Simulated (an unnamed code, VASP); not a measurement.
**MgSe: VASP beside the unnamed code**

```xyz
4
Lattice="4.2195 0.0000 0.0000 -2.1097 3.6542 0.0000 0.0000 0.0000 6.7847" Properties=species:S:1:pos:R:3 pbc="T T T"
Mg    2.1097    1.2181    3.3764
Mg    0.0000    2.4361    6.7688
Se    2.1097    1.2181    5.9525
Se    0.0000    2.4361    2.5602
```

Alike in both runs: task single point; functional PBEsol; k mesh 6 × 6 × 4; no spin polarisation.

|  | VASP | unnamed code |
| --- | --- | --- |
| version | VASP 6.6.1 | unnamed code |
| potentials or method | VASP PAW PBE potentials, release 64 (Mg, Se), cutoff 600 eV | all-electron LAPW, scalar-relativistic |
| occupations | gaussian, width 0.01 eV | fixed |

```csv
,VASP,unnamed code,unnamed code less VASP
gap on the k mesh at the Fermi level (eV),2.52,2.52,-0.002
pressure (GPa),0.0,0.0,-0.01
```

VASP's potentials were made for PBE, not for PBEsol. The unnamed code ran all-electron here, and VASP with PAW potentials.

Time and hardware:

- unnamed code: 110 s of wall time on 2 threads of an Intel Xeon Platinum 8488C (Sapphire Rapids), started by `dft run input.yaml --threads 2 --pin off --max-ram 6144MiB --backend cpu --events-out ev --progress --plain --runs-dir out`.

Each run was timed once on a host shared with other jobs, which can slow it. A run may also have computed things that aren't shown. The unnamed code was a development build. These times show the scale of the cost.
